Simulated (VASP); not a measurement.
Input of a VASP 6.6.1 run:

Contents of INCAR:

```
SYSTEM = Li
PREC = Accurate
ENCUT = 520
EDIFF = 1E-6
ISMEAR = -1
SIGMA = 0.1
LREAL = .FALSE.
LASPH = .TRUE.
NELM = 80
ALGO = Normal
ISIF = 2
LWAVE = .FALSE.
LCHARG = .TRUE.
GGA = PS
LELF = .TRUE.
LVHAR = .TRUE.
NBANDS = 10
```

File KPOINTS:

```
regular mesh
0
G
  14 14 8
  0 0 0
```

The input POSCAR:

```
Li
1.0
    2.9300076499      0.0000000000      0.0000000000
   -1.4650038249      2.5374610581      0.0000000000
    0.0000000000      0.0000000000      4.7898926357
Li
2
Direct
    0.3333333333      0.6666666667      0.2500000000
    0.6666666667      0.3333333333      0.7500000000
```

Potentials or basis: VASP PAW PBE potentials, release 64 (Li_sv).

Command:

```console
$ cat potpaw_PBE.64/Li_sv/POTCAR > POTCAR
$ mpirun -np 1 vasp_std > vasp.out
```

Question: Predict the band gap on the k mesh.

Answer: Zero (bands 3 and 4 overlap by 4.59 eV).

The PBEsol single point behind this (2 atoms in its input) took 13 s of wall time on one MPI rank of Intel Xeon 8481C. The host was shared with other jobs, which can slow a run.
